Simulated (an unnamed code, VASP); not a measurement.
## ScAl: VASP beside the unnamed code

```
CELL_PARAMETERS angstrom
3.43645 0.00000 0.00000
0.00000 3.43645 0.00000
0.00000 0.00000 3.43645
ATOMIC_POSITIONS crystal
Sc 0.50000 0.50000 0.50000
Al 0.00000 0.00000 0.00000
```

Change from the starting cell: volume scaled by 1.06.

Alike in both runs: task single point; functional LDA; k mesh 10 × 10 × 10; occupations fermi-dirac, width 0.05 eV; no spin polarisation.

|  | VASP | unnamed code |
| --- | --- | --- |
| version | VASP 6.6.1 | unnamed code |
| potentials or method | VASP PAW LDA potentials, release 64 (Sc_sv, Al), cutoff 520 eV | all-electron LAPW, scalar-relativistic |

|  | VASP | unnamed code | unnamed code less VASP |
| --- | --- | --- | --- |
| pressure (GPa) | -7.8 | -7.9 | -0.10 |

LDA's correlation is that of Perdew and Zunger in VASP and of Perdew and Wang (1992) in the unnamed code. The unnamed code ran all-electron here, and VASP with PAW potentials.
